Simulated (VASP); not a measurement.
Write the native input for VASP 6.6.1 that does the following.

| Property | Result |
| --- | --- |
| Task | single point |
| Functional | PBE |
| Dispersion | D4 |
| Potentials or basis | VASP PAW PBE potentials, release 64 (Hf_pv, O) |
| Cutoff | 520 eV |
| k mesh | 5 × 5 × 5 |
| Occupations | fermi-dirac, width 0.05 eV |
| Spin | no spin polarisation |
| Dipole correction | no |
| Further INCAR settings | ALGO = Normal; EDIFF = 1e-06; NBANDS = 56 |

The structure of HfO2 lies in POSCAR:

```
HfO2
1.0
    5.1180000000      0.0000000000      0.0000000000
    0.0000000000      5.1857000000      0.0000000000
   -0.8586630598      0.0000000000      5.2138671406
Hf O
4 8
Direct
    0.2755000000      0.4603000000      0.7080000000
    0.7245000000      0.9603000000      0.7920000000
    0.7245000000      0.5397000000      0.2920000000
    0.2755000000      0.0397000000      0.2080000000
    0.0742000000      0.1684000000      0.8467000000
    0.9258000000      0.6684000000      0.6533000000
    0.9258000000      0.8316000000      0.1533000000
    0.0742000000      0.3316000000      0.3467000000
    0.4487000000      0.7419000000      0.9801000000
    0.5513000000      0.2419000000      0.5199000000
    0.5513000000      0.2581000000      0.0199000000
    0.4487000000      0.7581000000      0.4801000000
```

These files were run (other wordings do the same):

INCAR

```
SYSTEM = HfO2
PREC = Accurate
ENCUT = 520
EDIFF = 1E-6
ISMEAR = -1
SIGMA = 0.05
LREAL = .FALSE.
LASPH = .TRUE.
NELM = 100
ALGO = Normal
ISIF = 2
LWAVE = .FALSE.
LCHARG = .FALSE.
GGA = PE
IVDW = 13
NBANDS = 56
```

KPOINTS

```
regular mesh
0
G
  5 5 5
  0 0 0
```

Potentials or basis: VASP PAW PBE potentials, release 64 (Hf_pv, O).

Launch:

```bash
$ cat potpaw_PBE.64/Hf_pv/POTCAR potpaw_PBE.64/O/POTCAR > POTCAR
$ mpirun -np 1 vasp_std > vasp.out
```

It gave:

```yaml
Pressure: -0.4 GPa
Largest_force: 0.454 eV/Å
Band_gap_on_the_k_mesh: 4.16 eV (least direct gap 4.23 eV)
Dispersion_energy_per_atom: -0.186 eV
```

Caveat: spin-orbit coupling is left out, which moves the levels of the heavy elements.

Wall time 4.1 min on 1 thread of Intel(R) Xeon(R) Platinum 8488C (Sapphire Rapids), on a shared host, peak memory 0.37 GiB.
